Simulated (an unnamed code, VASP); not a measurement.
# Two plane-wave programs on Hg

Contents of INCAR:

```
  PREC = Accurate
  ENCUT = 550
  EDIFF = 1E-7
  ISMEAR = 0
  SIGMA = 0.1
  LREAL = False
  LASPH = True
  NELM = 120
  ALGO = Normal
  ISIF = 3
  LWAVE = False
  LCHARG = False
  GGA = PE
  IVDW = 12
  IBRION = 2
  NSW = 100
  EDIFFG = -0.005
  GGA_COMPAT = False
  NELMIN = 4
```

KPOINTS

```
Automatic mesh
0
Gamma
  16 16 16
```

The input POSCAR:

```
Hg
1.0
    0.0000000000      2.3168736644      2.3168736644
    2.3168736644      0.0000000000      2.3168736644
    2.3168736644      2.3168736644      0.0000000000
Hg
1
Direct
    0.0000000000      0.0000000000      0.0000000000
```

Input for the unnamed code:

```yaml
crystal:
  lattice:
    - [0.0, 2.3168736594, 2.3168736594]
    - [2.3168736594, 0.0, 2.3168736594]
    - [2.3168736594, 2.3168736594, 0.0]
  atoms:
    - { symbol: Hg, position: [0.0, 0.0, 0.0] }
basis:
  ecutwfc: 420
kpoints:
  mp_grid: { grid: [16, 16, 16] }
hamiltonian:
  xc: pbe
  dispersion: d3bj
scf:
  occupations: { method: gaussian, width: 0.1 }
output:
  forces: true
  stress: true
  eigenvalues: true
  write_density: true
  write_potential: true
  elf: true
  volumetric_format: npy
relax:
  adjacent_minimum: "off"
  f_tol: 0.005
  max_steps: 80
  cell: { stress_tol: 0.05 }
```

Alike in both runs: task relaxation of cell and atoms; functional PBE; dispersion D3(BJ); k mesh 16 × 16 × 16; occupations gaussian, width 0.1 eV; no spin polarisation.

```csv
,VASP,unnamed code
version,VASP 6.6.1,unnamed code
potentials or method,"VASP PAW PBE potentials, release 64 (Hg_sv_GW)","scalar-relativistic, plane waves, PAW"
plane-wave cutoff (eV),550,420
valence electrons in the cell,20,20
```

```csv
,VASP,unnamed code,unnamed code less VASP
"gap on the k mesh at the Fermi level, each at its own relaxed structure (eV)",none,none,-
relaxed volume (Å³/atom),24.59,24.87,+0.279
relaxed length of the cell vector where the two differ most in proportion (Å),3.264,3.277,+0.0123
```

A gap of «none» marks a metal or a gap that the smearing closes.

Neither program's run includes spin-orbit coupling.

Time and hardware:

- unnamed code: 3.2 s of wall time on 1 thread of an Intel Xeon 6975P-C (Granite Rapids), started by `dft run input.yaml --threads 1 --pin off --max-ram 2560MiB --backend cpu --events-out ev --progress --plain --runs-dir out`.

Each run was timed once on a shared host, so it is rough. The unnamed code's time covers its whole relaxation, of 2 steps. The unnamed code was a development build.
